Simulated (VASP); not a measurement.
# SnO2 (R-3m) in VASP: single point with PBEsol

Aim: the single point of SnO2 with PBEsol.

All numbers are computed with VASP 6.6.1; they aren't measurements. Logs are shortened: lines on timing, memory, paths and dates and some standing lists are left out, and cuts for length are marked.

## Step 1: The cell of the first run

The structure is trigonal, space group R-3m (No. 166). The conventional cell has a = 3.104 Å, b = 3.104 Å, c = 13.937 Å, α = 90.00°, β = 90.00°, γ = 120.00°. Within 2.7 Å of Sn (site symmetry -3m) lie 6 O at 2.07 Å. O (site symmetry 3m) has 3 Sn at 2.07 Å and 3 O at 2.75 Å within 2.8 Å.

## Step 2: Single point, PBEsol

The input, INCAR:

```
SYSTEM = SnO2
PREC = Accurate
ENCUT = 1340
EDIFF = 1E-6
ISMEAR = 0
SIGMA = 0.05
LREAL = .FALSE.
LASPH = .TRUE.
NELM = 120
ALGO = Normal
ISIF = 2
LWAVE = .FALSE.
LCHARG = .TRUE.
GGA = PS
LELF = .TRUE.
LVHAR = .TRUE.
NBANDS = 20
GGA_COMPAT = .FALSE.
```

The input, KPOINTS:

```
regular mesh
0
G
  12 12 12
  0 0 0
```

The input, POSCAR:

```
SnO2
1.0
    1.5519000000      0.8959898828      4.6455666667
   -1.5519000000      0.8959898828      4.6455666667
    0.0000000000     -1.7919797655      4.6455666667
Sn O
1 2
Direct
    0.5000000000      0.5000000000      0.5000000000
    0.2414378084      0.2414378084      0.2414378084
    0.7585621916      0.7585621916      0.7585621916
```

Potentials or basis: VASP PAW PBE potentials, release 64 (Sn_d, O_h).

Launch:

```
$ cat potpaw_PBE.64/Sn_d/POTCAR potpaw_PBE.64/O_h/POTCAR > POTCAR
$ mpirun -np 1 vasp_std > vasp.out
```

OUTCAR:

```text
SYSTEM = SnO2
   PREC = Accurate
   ENCUT = 1340
   EDIFF = 1E-6
   ISMEAR = 0
   LREAL = .FALSE.
   LASPH = .TRUE.
   NELM = 120
   ISIF = 2
   GGA = PS

 ion  position               nearest neighbor table
   1  0.500  0.500  0.500-   2 2.07   2 2.07   3 2.07   3 2.07   2 2.07   3 2.07
   2  0.241  0.241  0.241-   1 2.07   1 2.07   1 2.07
   3  0.759  0.759  0.759-   1 2.07   1 2.07   1 2.07

  LATTYP: Found a trigonal (rhomboedric) cell.
 ALAT       =     4.9792048697
 COS(alpha) =     0.8057158058

  Lattice vectors:

 A1 = (   1.5519000000,   0.8959898828,   4.6455666667)
 A2 = (  -1.5519000000,   0.8959898828,   4.6455666667)
 A3 = (   0.0000000000,  -1.7919797655,   4.6455666667)

Analysis of symmetry for initial positions (statically):
=====================================================================
 Subroutine PRICEL returns:
 Original cell was already a primitive cell.

 Routine SETGRP: Setting up the symmetry group for a
 trigonal (rhombohedral) supercell.

 Subroutine GETGRP returns: Found 12 space group operations
 (whereof 12 operations were pure point group operations)
 out of a pool of 12 trial point group operations.

The static configuration has the point symmetry D_3d.

Analysis of symmetry for dynamics (positions and initial velocities):
=====================================================================
 Subroutine PRICEL returns:
 Original cell was already a primitive cell.

 Routine SETGRP: Setting up the symmetry group for a
 trigonal (rhombohedral) supercell.

 Subroutine GETGRP returns: Found 12 space group operations
 (whereof 12 operations were pure point group operations)
 out of a pool of 12 trial point group operations.

The dynamic configuration has the point symmetry D_3d.

 Subroutine INISYM returns: Found 12 space group operations
 (whereof 12 operations are pure point group operations),
 and found     1 'primitive' translations

----------------------------------------------------------------------------------------

                                     Primitive cell

  volume of cell :      38.7576

  direct lattice vectors                    reciprocal lattice vectors
     1.551900000  0.895989883  4.645566667     0.322185708  0.186014005  0.071752997
    -1.551900000  0.895989883  4.645566667    -0.322185708  0.186014005  0.071752997
     0.000000000 -1.791979766  4.645566667     0.000000000 -0.372028010  0.071752997

  length of vectors
     4.979204870  4.979204870  4.979204870     0.378884327  0.378884327  0.378884327

  position of ions in fractional coordinates (direct lattice)
     0.500000000  0.500000000  0.500000000
     0.241437808  0.241437808  0.241437808
     0.758562192  0.758562192  0.758562192

  ion indices of the primitive-cell ions
   primitive index   ion index
                 1           1
                 2           2
                 3           3

----------------------------------------------------------------------------------------

 KPOINTS: regular mesh

Automatic generation of k-mesh.
 Grid dimensions read from file:
 generate k-points for:   12   12   12

 Generating k-lattice:

  Cartesian coordinates                     Fractional coordinates (reciprocal lattice)
     0.026848809  0.015501167  0.005979416     0.083333333  0.000000000  0.000000000
    -0.026848809  0.015501167  0.005979416     0.000000000  0.083333333  0.000000000
     0.000000000 -0.031002334  0.005979416    -0.000000000 -0.000000000  0.083333333

  Length of vectors
     0.031573694  0.031573694  0.031573694

  Shift w.r.t. Gamma in fractional coordinates (k-lattice)
     0.000000000  0.000000000  0.000000000

 Subroutine IBZKPT returns following result:
 ===========================================

 Found    189 irreducible k-points:

 Following reciprocal coordinates:
            Coordinates               Weight
  0.000000  0.000000  0.000000      1.000000
  0.083333 -0.000000  0.000000      6.000000
  0.166667 -0.000000 -0.000000      6.000000
  0.250000 -0.000000 -0.000000      6.000000
  0.333333 -0.000000  0.000000      6.000000
  0.416667  0.000000  0.000000      6.000000
[... 16 lines left out ...]
  0.500000  0.166667 -0.000000     12.000000
 -0.416667  0.166667  0.000000     12.000000
 [... further k-points ...]
   k-points           NKPTS =    189   k-points in BZ     NKDIM =    189   number of bands    NBANDS=     20
   number of dos      NEDOS =    301   number of ions     NIONS =      3
   total plane-waves  NPLWV = 216000
   dimension x,y,z NGX =    60 NGY =   60 NGZ =   60
   dimension x,y,z NGXF=   120 NGYF=  120 NGZF=  120
   ions per type =               1   2
   NGX,Y,Z   is equivalent  to a cutoff of  20.03, 20.03, 20.03 a.u.
   NGXF,Y,Z  is equivalent  to a cutoff of  40.07, 40.07, 40.07 a.u.
 SYSTEM =  SnO2
   PREC   = accura    normal or accurate (medium, high low for compatibility)
   ISTART =      0    job   : 0-new  1-cont  2-samecut
   ICHARG =      2    charge: 1-file 2-atom 10-const
   ISPIN  =      1    spin polarized calculation?
   LNONCOLLINEAR =      F non collinear calculations
   LSORBIT =      F    spin-orbit coupling
   LASPH  =      T    aspherical Exc in radial PAW
   ENCUT  = 1340.0 eV  98.49 Ry    9.92 a.u.  14.86 14.86 14.86*2*pi/ulx,y,z
   NELM   =    120;   NELMIN=  2; NELMDL= -5     # of ELM steps
   EDIFF  = 0.1E-05   stopping-criterion for ELM
   LREAL  =      F    real-space projection
   EDIFFG = 0.1E-04   stopping-criterion for IOM
   NSW    =      0    number of steps for IOM
   IBRION =     -1    ionic relax: 0-MD 1-quasi-New 2-CG
   NFREE  =      0    steps in history (QN), initial steepest desc. (CG)
   ISIF   =      2    stress and relaxation
   ISYM   =      2    0-nonsym 1-usesym 2-fastsym
   POTIM  = 0.5000    time-step for ionic-motion
   TEBEG  =    0.0;   TEEND  =   0.0 temperature during run
   PSTRESS=    0.0 pullay stress
   NELECT =      26.0000    total number of electrons
   NUPDOWN=      -1.0000    fix difference up-down
   EMIN   =  10.00;   EMAX   =-10.00  energy-range for DOS
   EFERMI =   0.00;   METHOD = LEGACY
   ISMEAR =     0;   SIGMA  =   0.05  broadening in eV -4-tet -1-fermi 0-gaus
   EFERMI_NEDOS =   21; number of points for ismear=-14 and -15
   IALGO  =     38    algorithm
   IMIX   =      4    mixing-type and parameters
     AMIX     =   0.40;   BMIX     =  1.00
     AMIX_MAG =   1.60;   BMIX_MAG =  1.00
  volume/ion in A,a.u.               =      12.92        87.18
  Fermi-wavevector in a.u.,A,eV,Ry     =   1.433113  2.708190 27.943810  2.053812
  Thomas-Fermi vector in A             =   2.552666
   LORBIT       =      0    0 simple, 1 ext, 2 COOP (PROOUT), +10 PAW based schemes
   GGA     = PS    functional components
   LHFCALC =     F    Hartree Fock is set to
   AEXX    =    0.0000 exact exchange contribution
   IVDW    =     0    specifies the selected vdW correction
   LEPSILON=     F    determine dielectric tensor
   LRPA    =     F    only Hartree local field effects (RPA)
 non-spin polarized calculation
 Gauss-broadening in eV      SIGMA  =   0.05
  energy-cutoff  :     1340.00
  volume of cell :       38.76
 maximum number of plane-waves:      4351
   NGX = 29   NGY = 29   NGZ = 29

 number of electron      26.0000000 magnetization

 Free energy of the ion-electron system (eV)
  ---------------------------------------------------
  ext. energy  EPLUGINS =         0.00000000
  ---------------------------------------------------
  free energy    TOTEN  =       -19.24831367 eV

  energy without entropy =      -19.24831367  energy(sigma->0) =      -19.24831367

 E-fermi :   5.0589     XC(G=0): -10.8847

 val. band max:        4.7668777933   @ k =   0.5000   0.5000  -0.0000
 cond. band min:       7.2473869794   @ k =   0.0000   0.0000   0.0000
 fundamental gap:      2.4805091861
 Fermi energy:         5.0589250080

 k-point     1 :       0.0000    0.0000    0.0000
  band No.  band energies     occupation
      1     -15.1798      2.00000
      2     -14.8658      2.00000
      3     -14.8658      2.00000
      4     -14.5637      2.00000
      5     -14.5637      2.00000
      6     -13.5466      2.00000
[... 12 lines left out ...]
     19      22.2797      0.00000
     20      22.5946      0.00000

 k-point     2 :       0.0833   -0.0000    0.0000
  band No.  band energies     occupation
      1     -15.1350      2.00000
      2     -14.9395      2.00000
      3     -14.8434      2.00000
      4     -14.5960      2.00000
      5     -14.5661      2.00000
      6     -13.5008      2.00000
[... 12 lines left out ...]
     19      20.7293      0.00000
     20      22.6295      0.00000

 k-point     3 :       0.1667   -0.0000   -0.0000
  band No.  band energies     occupation
      1     -15.2052      2.00000
      2     -14.9587      2.00000
      3     -14.7854      2.00000
      4     -14.6458      2.00000
      5     -14.5690      2.00000
      6     -13.3488      2.00000
[... 12 lines left out ...]
     19      19.3577      0.00000
     20      22.7964      0.00000

 k-point     4 :       0.2500   -0.0000   -0.0000
  band No.  band energies     occupation
      1     -15.4732      2.00000
      2     -14.8196      2.00000
      3     -14.7231      2.00000
      4     -14.6704      2.00000
      5     -14.5542      2.00000
      6     -13.0741      2.00000
[... 12 lines left out ...]
     19      18.4295      0.00000
     20      22.4284      0.00000

 k-point     5 :       0.3333   -0.0000    0.0000
  band No.  band energies     occupation
      1     -15.7142      2.00000
      2     -14.7809      2.00000
      3     -14.6961      2.00000
      4     -14.6055      2.00000
      5     -14.5017      2.00000
      6     -12.7054      2.00000
[... 12 lines left out ...]
     19      18.0285      0.00000
     20      20.8258      0.00000

 k-point     6 :       0.4167    0.0000    0.0000
  band No.  band energies     occupation
      1     -15.8740      2.00000
      2     -14.7970      2.00000
      3     -14.6945      2.00000
      4     -14.5273      2.00000
      5     -14.4436      2.00000
      6     -12.3565      2.00000
[... 12 lines left out ...]
     19      18.0448      0.00000
     20      19.6837      0.00000

 k-point     7 :       0.5000   -0.0000   -0.0000
  band No.  band energies     occupation
      1     -15.9294      2.00000
      2     -14.8050      2.00000
      3     -14.6960      2.00000
      4     -14.4994      2.00000
      5     -14.4200      2.00000
      6     -12.2065      2.00000
[... 12 lines left out ...]
     19      18.1809      0.00000
     20      19.2063      0.00000
[... 277 lines left out ...]
 k-point    20 :       0.2500    0.1667    0.0000
  band No.  band energies     occupation
      1     -15.3281      2.00000
      2     -14.9623      2.00000
      3     -14.7068      2.00000
      4     -14.6675      2.00000
      5     -14.5653      2.00000
      6     -13.1574      2.00000
[... 12 lines left out ...]
     19      18.8130      0.00000
     20      22.2270      0.00000

 k-point    21 :       0.3333    0.1667    0.0000
  band No.  band energies     occupation
      1     -15.4813      2.00000
      2     -14.9886      2.00000
      3     -14.6932      2.00000
      4     -14.6528      2.00000
      5     -14.5220      2.00000
      6     -12.7954      2.00000
[... 12 lines left out ...]
     19      18.9873      0.00000
     20      21.0949      0.00000

 k-point    22 :       0.4167    0.1667    0.0000
  band No.  band energies     occupation
      1     -15.6375      2.00000
      2     -14.9921      2.00000
      3     -14.7159      2.00000
      4     -14.6258      2.00000
      5     -14.4775      2.00000
      6     -12.3155      2.00000
[... 12 lines left out ...]
     19      19.2833      0.00000
     20      19.9609      0.00000

 k-point    23 :       0.5000    0.1667   -0.0000
  band No.  band energies     occupation
      1     -15.7495      2.00000
      2     -14.9909      2.00000
      3     -14.7386      2.00000
      4     -14.5719      2.00000
      5     -14.4752      2.00000
      6     -11.8648      2.00000
[... 12 lines left out ...]
     19      19.0298      0.00000
     20      19.7029      0.00000

 k-point    24 :      -0.4167    0.1667    0.0000
  band No.  band energies     occupation
      1     -15.7887      2.00000
      2     -14.9910      2.00000
      3     -14.7478      2.00000
      4     -14.5154      2.00000
      5     -14.5098      2.00000
      6     -11.6772      2.00000
[... 12 lines left out ...]
     19      18.4549      0.00000
     20      19.9614      0.00000

 [... further k-points ...]

------------------------ aborting loop because EDIFF is reached ----------------------------------------

  FORCE on cell =-STRESS in cart. coord.  units (eV):
  Direction    XX          YY          ZZ          XY          YZ          ZX
  --------------------------------------------------------------------------------------
  -------------------------------------------------------------------------------------
  Total        3.3023126      3.3023126      0.2314123      0.0000000      0.0000000      0.0000000
  in kB      136.5123623    136.5123623      9.5662152      0.0000000      0.0000000      0.0000000
  external PRESSURE =      94.1969799 kB  Pullay stress =       0.0000000 kB

 VOLUME and BASIS-vectors are now :
 -----------------------------------------------------------------------------
  energy-cutoff  :     1340.00
  volume of cell :       38.76
      direct lattice vectors                 reciprocal lattice vectors
     1.551900000  0.895989883  4.645566667     0.322185708  0.186014005  0.071752997
    -1.551900000  0.895989883  4.645566667    -0.322185708  0.186014005  0.071752997
     0.000000000 -1.791979766  4.645566667     0.000000000 -0.372028010  0.071752997

 POSITION                                       TOTAL-FORCE (eV/Angst)
 -----------------------------------------------------------------------------------
      0.00000      0.00000      6.96835         0.000000      0.000000      0.000000
      0.00000      0.00000      3.36485         0.000000      0.000000      0.084386
      0.00000      0.00000     10.57185         0.000000     -0.000000     -0.084386
 -----------------------------------------------------------------------------------
    total drift:                               -0.000000     -0.000000      0.000000

  FREE ENERGIE OF THE ION-ELECTRON SYSTEM (eV)
  ---------------------------------------------------
  free  energy   TOTEN  =       -19.2483136737 eV

  energy  without entropy=      -19.2483136737  energy(sigma->0) =      -19.24831367
```

Run time: 22 min. Hardware: 1 thread of Intel Xeon Platinum 8259CL at 2.50GHz (Skylake/Cascade Lake), shared host; peak memory 0.9 GiB.

Results:

* Free energy: -19.2483 eV
* Pressure: 9.4 GPa
* Largest force: 0.084 eV/Å
* Band gap on the k mesh: 2.48 eV (least direct gap 2.61 eV)

Forces in eV/Å, atoms in the order of the input:
```
Sn   0.000  0.000  0.000
O    0.000  0.000  0.084
O    0.000  0.000 -0.084
```

Caveat: the stress differs along the axes, from 1 to 14 GPa; the PAW data sets were made with another functional, which shifts forces and pressure a little; spin-orbit coupling is left out, which moves the levels of the heavy elements. A k mesh can miss the band edges.
